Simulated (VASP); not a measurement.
# BiO (R3m) in VASP: a series of runs

The runs below take BiO through single point, with PBE.

Program: VASP 6.6.1. These are calculated values, not measurements. Logs are shortened: lines on timing, memory, paths and dates and some standing lists are left out, and cuts for length are marked.

### Step 1. The cell of the first run

Symmetry: R3m, No. 160, trigonal system. The conventional cell has a = 4.082 Å, b = 4.082 Å, c = 8.250 Å, α = 90.00°, β = 90.00°, γ = 120.00°. Within 3.1 Å of Bi (site symmetry 3m) lie 4 O at 2.38 to 2.42 Å. O (site symmetry 3m) has 4 Bi at 2.38 to 2.42 Å within 3.1 Å.

### Step 2. Single point, PBE

Input file INCAR:

```
PREC     = Accurate       # precision mode
ENCUT    = 600            # plane-wave cutoff, eV
EDIFF    = 1E-6           # SCF threshold, eV
ISMEAR   = -1             # smearing method
SIGMA    = 0.05           # smearing width, eV
LREAL    = F              # projectors in reciprocal space
LASPH    = T              # aspherical terms in the spheres
NELM     = 120            # most SCF steps
ALGO     = Normal         # electronic algorithm
ISIF     = 2              # what is computed and relaxed
LWAVE    = F              # write WAVECAR
LCHARG   = F              # write CHGCAR
GGA      = PE             # functional
NBANDS   = 18             # bands
GGA_COMPAT= F
```

Input file KPOINTS:

```
regular mesh
0
Gamma
  8 8 8
```

Input file POSCAR:

```
BiO
1.0
    2.0410862577      1.1784217003      2.7499751789
   -2.0410862577      1.1784217003      2.7499751789
    0.0000000000     -2.3568434007      2.7499751789
Bi O
1 1
Direct
   -0.0091645846     -0.0091645846     -0.0091645846
    0.2841645846      0.2841645846      0.2841645846
```

Potentials or basis: VASP PAW PBE potentials, release 64 (Bi_d, O).

The run is started by

```sh
> cat potpaw_PBE.64/Bi_d/POTCAR potpaw_PBE.64/O/POTCAR > POTCAR
> mpirun -np 1 vasp_std > vasp.out
```

OUTCAR:

```text
PREC = Accurate
   ENCUT = 600
   EDIFF = 1E-6
   ISMEAR = -1
   LREAL = F
   LASPH = T
   NELM = 120
   ISIF = 2
   GGA = PE

 ion  position               nearest neighbor table
   1  0.991  0.991  0.991-   2 2.38   2 2.38   2 2.38   2 2.42
   2  0.284  0.284  0.284-   1 2.38   1 2.38   1 2.38   1 2.42

  LATTYP: Found a trigonal (rhomboedric) cell.
 ALAT       =     3.6217501708
 COS(alpha) =     0.3647923285

  Lattice vectors:

 A1 = (   2.0410862577,   1.1784217003,   2.7499751789)
 A2 = (  -2.0410862577,   1.1784217003,   2.7499751789)
 A3 = (   0.0000000000,  -2.3568434007,   2.7499751789)

Analysis of symmetry for initial positions (statically):
=====================================================================
 Subroutine PRICEL returns:
 Original cell was already a primitive cell.

 Routine SETGRP: Setting up the symmetry group for a
 trigonal (rhombohedral) supercell.

 Subroutine GETGRP returns: Found  6 space group operations
 (whereof  6 operations were pure point group operations)
 out of a pool of 12 trial point group operations.

The static configuration has the point symmetry C_3v.

Analysis of symmetry for dynamics (positions and initial velocities):
=====================================================================
 Subroutine PRICEL returns:
 Original cell was already a primitive cell.

 Routine SETGRP: Setting up the symmetry group for a
 trigonal (rhombohedral) supercell.

 Subroutine GETGRP returns: Found  6 space group operations
 (whereof  6 operations were pure point group operations)
 out of a pool of 12 trial point group operations.

The dynamic configuration has the point symmetry C_3v.

 Subroutine INISYM returns: Found  6 space group operations
 (whereof  6 operations are pure point group operations),
 and found     1 'primitive' translations

----------------------------------------------------------------------------------------

                                     Primitive cell

  volume of cell :      39.6864

  direct lattice vectors                    reciprocal lattice vectors
     2.041086258  1.178421700  2.749975179     0.244967599  0.141432109  0.121213215
    -2.041086258  1.178421700  2.749975179    -0.244967599  0.141432109  0.121213215
     0.000000000 -2.356843401  2.749975179     0.000000000 -0.282864219  0.121213215

  length of vectors
     3.621750171  3.621750171  3.621750171     0.307741466  0.307741466  0.307741466

  position of ions in fractional coordinates (direct lattice)
     0.990835415  0.990835415  0.990835415
     0.284164585  0.284164585  0.284164585

  ion indices of the primitive-cell ions
   primitive index   ion index
                 1           1
                 2           2

----------------------------------------------------------------------------------------

 KPOINTS: regular mesh

Automatic generation of k-mesh.
 Grid dimensions read from file:
 generate k-points for:    8    8    8

 Generating k-lattice:

  Cartesian coordinates                     Fractional coordinates (reciprocal lattice)
     0.030620950  0.017679014  0.015151652     0.125000000  0.000000000  0.000000000
    -0.030620950  0.017679014  0.015151652     0.000000000  0.125000000  0.000000000
     0.000000000 -0.035358027  0.015151652     0.000000000  0.000000000  0.125000000

  Length of vectors
     0.038467683  0.038467683  0.038467683

  Shift w.r.t. Gamma in fractional coordinates (k-lattice)
     0.000000000  0.000000000  0.000000000

 Subroutine IBZKPT returns following result:
 ===========================================

 Found     65 irreducible k-points:

 Following reciprocal coordinates:
            Coordinates               Weight
  0.000000  0.000000  0.000000      1.000000
  0.125000 -0.000000  0.000000      6.000000
  0.250000 -0.000000  0.000000      6.000000
  0.375000  0.000000  0.000000      6.000000
  0.500000 -0.000000  0.000000      3.000000
  0.125000  0.125000  0.000000      6.000000
[... 16 lines left out ...]
  0.250000  0.125000  0.125000      6.000000
  0.375000  0.125000  0.125000      6.000000
 [... further k-points ...]
   k-points           NKPTS =     65   k-points in BZ     NKDIM =     65   number of bands    NBANDS=     18
   number of dos      NEDOS =    301   number of ions     NIONS =      2
   total plane-waves  NPLWV =  27000
   dimension x,y,z NGX =    30 NGY =   30 NGZ =   30
   dimension x,y,z NGXF=    60 NGYF=   60 NGZF=   60
   ions per type =               1   1
   NGX,Y,Z   is equivalent  to a cutoff of  13.77, 13.77, 13.77 a.u.
   NGXF,Y,Z  is equivalent  to a cutoff of  27.54, 27.54, 27.54 a.u.
 SYSTEM =  unknown system
   PREC   = accura    normal or accurate (medium, high low for compatibility)
   ISTART =      0    job   : 0-new  1-cont  2-samecut
   ICHARG =      2    charge: 1-file 2-atom 10-const
   ISPIN  =      1    spin polarized calculation?
   LNONCOLLINEAR =      F non collinear calculations
   LSORBIT =      F    spin-orbit coupling
   LASPH  =      T    aspherical Exc in radial PAW
   ENCUT  =  600.0 eV  44.10 Ry    6.64 a.u.   7.23  7.23  7.23*2*pi/ulx,y,z
   NELM   =    120;   NELMIN=  2; NELMDL= -5     # of ELM steps
   EDIFF  = 0.1E-05   stopping-criterion for ELM
   LREAL  =      F    real-space projection
   EDIFFG = 0.1E-04   stopping-criterion for IOM
   NSW    =      0    number of steps for IOM
   IBRION =     -1    ionic relax: 0-MD 1-quasi-New 2-CG
   NFREE  =      0    steps in history (QN), initial steepest desc. (CG)
   ISIF   =      2    stress and relaxation
   ISYM   =      2    0-nonsym 1-usesym 2-fastsym
   POTIM  = 0.5000    time-step for ionic-motion
   TEBEG  =    0.0;   TEEND  =   0.0 temperature during run
   PSTRESS=    0.0 pullay stress
   NELECT =      21.0000    total number of electrons
   NUPDOWN=      -1.0000    fix difference up-down
   EMIN   =  10.00;   EMAX   =-10.00  energy-range for DOS
   EFERMI =   0.00;   METHOD = LEGACY
   ISMEAR =    -1;   SIGMA  =   0.05  broadening in eV -4-tet -1-fermi 0-gaus
   EFERMI_NEDOS =   21; number of points for ismear=-14 and -15
   IALGO  =     38    algorithm
   IMIX   =      4    mixing-type and parameters
     AMIX     =   0.40;   BMIX     =  1.00
     AMIX_MAG =   1.60;   BMIX_MAG =  1.00
  volume/ion in A,a.u.               =      19.84       133.91
  Fermi-wavevector in a.u.,A,eV,Ry     =   1.324140  2.502262 23.855729  1.753347
  Thomas-Fermi vector in A             =   2.453696
   LORBIT       =      0    0 simple, 1 ext, 2 COOP (PROOUT), +10 PAW based schemes
   GGA     = PE    functional components
   LHFCALC =     F    Hartree Fock is set to
   AEXX    =    0.0000 exact exchange contribution
   IVDW    =     0    specifies the selected vdW correction
   LEPSILON=     F    determine dielectric tensor
   LRPA    =     F    only Hartree local field effects (RPA)
 non-spin polarized calculation
  energy-cutoff  :      600.00
  volume of cell :       39.69
 maximum number of plane-waves:      1338
 NGX is ok and might be reduce to    30
   NGX = 15   NGY = 15   NGZ = 15

 number of electron      21.0000005 magnetization

 Free energy of the ion-electron system (eV)
  ---------------------------------------------------
  ext. energy  EPLUGINS =         0.00000000
  ---------------------------------------------------
  free energy    TOTEN  =        -9.83614989 eV

  energy without entropy =       -9.82424857  energy(sigma->0) =       -9.83019923

 E-fermi :   7.4006     XC(G=0): -10.2146

 val. band max:        7.3992521744   @ k =   0.3750   0.1250   0.1250
 cond. band min:       7.4063837218   @ k =   0.3750   0.0000   0.0000
 fundamental gap:      0.0071315474
 Fermi energy:         7.4005631071

 k-point     1 :       0.0000    0.0000    0.0000
  band No.  band energies     occupation
      1     -16.3476      2.00000
      2     -16.3476      2.00000
      3     -16.2634      2.00000
      4     -16.2634      2.00000
      5     -16.2567      2.00000
      6     -12.3241      2.00000
[... 10 lines left out ...]
     17      19.6354      0.00000
     18      19.6354      0.00000

 k-point     2 :       0.1250   -0.0000    0.0000
  band No.  band energies     occupation
      1     -16.3488      2.00000
      2     -16.3444      2.00000
      3     -16.2655      2.00000
      4     -16.2651      2.00000
      5     -16.2534      2.00000
      6     -12.2238      2.00000
[... 10 lines left out ...]
     17      19.2432      0.00000
     18      20.1221      0.00000

 k-point     3 :       0.2500   -0.0000    0.0000
  band No.  band energies     occupation
      1     -16.3621      2.00000
      2     -16.3381      2.00000
      3     -16.2678      2.00000
      4     -16.2665      2.00000
      5     -16.2387      2.00000
      6     -11.9646      2.00000
[... 10 lines left out ...]
     17      19.9633      0.00000
     18      20.5955      0.00000

 k-point     4 :       0.3750    0.0000    0.0000
  band No.  band energies     occupation
      1     -16.3825      2.00000
      2     -16.3345      2.00000
      3     -16.2690      2.00000
      4     -16.2678      2.00000
      5     -16.2150      2.00000
      6     -11.6760      2.00000
[... 10 lines left out ...]
     17      20.2599      0.00000
     18      20.4719      0.00000

 k-point     5 :       0.5000   -0.0000    0.0000
  band No.  band energies     occupation
      1     -16.3918      2.00000
      2     -16.3339      2.00000
      3     -16.2703      2.00000
      4     -16.2668      2.00000
      5     -16.2040      2.00000
      6     -11.5455      2.00000
[... 10 lines left out ...]
     17      20.2605      0.00000
     18      20.4461      0.00000

 k-point     6 :       0.1250    0.1250    0.0000
  band No.  band energies     occupation
      1     -16.3550      2.00000
      2     -16.3291      2.00000
      3     -16.2739      2.00000
      4     -16.2602      2.00000
      5     -16.2586      2.00000
      6     -12.1781      2.00000
[... 307 lines left out ...]
 k-point    21 :       0.5000    0.5000    0.0000
  band No.  band energies     occupation
      1     -16.4663      2.00000
      2     -16.3108      2.00000
      3     -16.2637      2.00000
      4     -16.2183      2.00000
      5     -16.1966      2.00000
      6     -11.2242      2.00000
[... 10 lines left out ...]
     17      22.9940      0.00000
     18      23.4006      0.00000

 k-point    22 :       0.1250    0.1250    0.1250
  band No.  band energies     occupation
      1     -16.3320      2.00000
      2     -16.3320      2.00000
      3     -16.2819      2.00000
      4     -16.2665      2.00000
      5     -16.2665      2.00000
      6     -12.1854      2.00000
[... 10 lines left out ...]
     17      18.1428      0.00000
     18      20.1742      0.00000

 k-point    23 :       0.2500    0.1250    0.1250
  band No.  band energies     occupation
      1     -16.3422      2.00000
      2     -16.3272      2.00000
      3     -16.2772      2.00000
      4     -16.2751      2.00000
      5     -16.2550      2.00000
      6     -12.0126      2.00000
[... 10 lines left out ...]
     17      19.5547      0.00000
     18      20.5305      0.00000

 k-point    24 :       0.3750    0.1250    0.1250
  band No.  band energies     occupation
      1     -16.3724      2.00000
      2     -16.3194      2.00000
      3     -16.2792      2.00000
      4     -16.2730      2.00000
      5     -16.2278      2.00000
      6     -11.7385      2.00000
[... 10 lines left out ...]
     17      20.4614      0.00000
     18      20.5982      0.00000

 [... further k-points ...]
[... 5 lines left out ...]
  --------------------------------------------------------------------------------------
  -------------------------------------------------------------------------------------
  Total        1.2346570      1.2346570      1.2190268      0.0000000     -0.0000000      0.0000000
  in kB       49.8442199     49.8442199     49.2132120      0.0000000     -0.0000000      0.0000000
  external PRESSURE =      49.6338839 kB  Pullay stress =       0.0000000 kB

 VOLUME and BASIS-vectors are now :
 -----------------------------------------------------------------------------
  energy-cutoff  :      600.00
  volume of cell :       39.69
      direct lattice vectors                 reciprocal lattice vectors
     2.041086258  1.178421700  2.749975179     0.244967599  0.141432109  0.121213215
    -2.041086258  1.178421700  2.749975179    -0.244967599  0.141432109  0.121213215
     0.000000000 -2.356843401  2.749975179     0.000000000 -0.282864219  0.121213215

 POSITION                                       TOTAL-FORCE (eV/Angst)
 -----------------------------------------------------------------------------------
      0.00000     -0.00000      8.17432         0.000000      0.000000     -0.003792
      0.00000     -0.00000      2.34434         0.000000     -0.000000      0.003792
 -----------------------------------------------------------------------------------
    total drift:                               -0.000000      0.000000     -0.000153

  FREE ENERGIE OF THE ION-ELECTRON SYSTEM (eV)
  ---------------------------------------------------
  free  energy   TOTEN  =        -9.8361498896 eV

  energy  without entropy=       -9.8242485731  energy(sigma->0) =       -9.83019923
```

Wall time 99 s (1 thread of Intel Xeon 8259CL, shared host); peak memory 0.2 GiB.

Results:

```yaml
Free_energy: -9.8361 eV
Pressure: 5.0 GPa
Largest_force: 0.004 eV/Å
```

Forces in eV/Å, atoms in the order of the input:
```
Bi   0.000  0.000 -0.004
O    0.000  0.000  0.004
```

Levels at points of the mesh, in eV from the Fermi level:
| k point | band 7 | band 8 | band 9 | band 10 | band 11 | band 12 | band 13 | band 14 |
| --- | --- | --- | --- | --- | --- | --- | --- | --- |
| (0.00, 0.00, 0.00) | -10.38 | -4.38 | -4.38 | -3.72 | 2.39 | 2.39 | 3.90 | 6.55 |
| (0.50, 0.00, 0.00) | -11.71 | -4.87 | -4.37 | -3.96 | -0.14 | 3.57 | 4.09 | 7.57 |
| (0.50, 0.50, 0.00) | -11.36 | -6.09 | -4.98 | -3.39 | -1.04 | 3.19 | 3.20 | 6.01 |
| (0.50, 0.50, 0.50) | -10.15 | -6.07 | -5.06 | -5.06 | 0.94 | 1.74 | 1.74 | 6.20 |

Caveat: spin-orbit coupling is left out, which moves the levels of the heavy elements; an odd number of electrons without spin polarisation forces a metal; a magnetic or distorted state may lie lower.

### Step 3. Single point, PBE

This run uses another cell than the first one, of 21.20 Å³/atom, 1.068 times its volume.

Input file INCAR:

```
ALGO     = Normal         # electronic algorithm
EDIFF    = 1E-6           # SCF threshold, eV
ENCUT    = 600            # plane-wave cutoff, eV
GGA      = PE             # functional
GGA_COMPAT= F            
ISIF     = 2              # what is computed and relaxed
ISMEAR   = -1             # smearing method
LASPH    = T              # aspherical terms in the spheres
LCHARG   = F              # write CHGCAR
LREAL    = F              # projectors in reciprocal space
LWAVE    = F              # write WAVECAR
NBANDS   = 18             # bands
NELM     = 120            # most SCF steps
PREC     = Accurate       # precision mode
SIGMA    = 0.05           # smearing width, eV
```

Input file KPOINTS:

```
k-points
0
Gamma
  8 8 8
```

Input file POSCAR:

```
BiO
1.0
    1.9948629800      1.1517346785      3.0752484952
   -1.9948629800      1.1517346785      3.0752484952
    0.0000000000     -2.3034693570      3.0752484952
Bi O
1 1
Direct
    0.0063809733      0.0063809733      0.0063809733
    0.2686190267      0.2686190267      0.2686190267
```

Potentials or basis: VASP PAW PBE potentials, release 64 (Bi_d, O).

The run is started by

```sh
> cat potpaw_PBE.64/Bi_d/POTCAR potpaw_PBE.64/O/POTCAR > POTCAR
> mpirun -np 1 vasp_std > vasp.out
```

It took 69 s on 1 thread of Intel Xeon 8259CL, shared host; peak memory 0.21 GiB.

Results (log left out):

- Free energy: -9.8954 eV
- Pressure: 2.0 GPa

Levels at points of the mesh, in eV from the Fermi level:
```csv
k point,band 7,band 8,band 9,band 10,band 11,band 12,band 13,band 14
"(0.00, 0.00, 0.00)",-10.36,-4.46,-4.46,-4.18,2.11,2.11,2.56,5.45
"(0.50, 0.00, 0.00)",-11.57,-4.99,-4.74,-4.62,0.15,2.59,2.90,6.66
"(0.50, 0.50, 0.00)",-11.59,-5.89,-5.54,-2.83,-1.97,3.21,3.24,4.60
"(0.50, 0.50, 0.50)",-11.10,-5.29,-5.01,-5.01,0.44,2.26,2.26,6.28
```

Caveat: spin-orbit coupling is left out, which moves the levels of the heavy elements; an odd number of electrons without spin polarisation forces a metal; a magnetic or distorted state may lie lower.
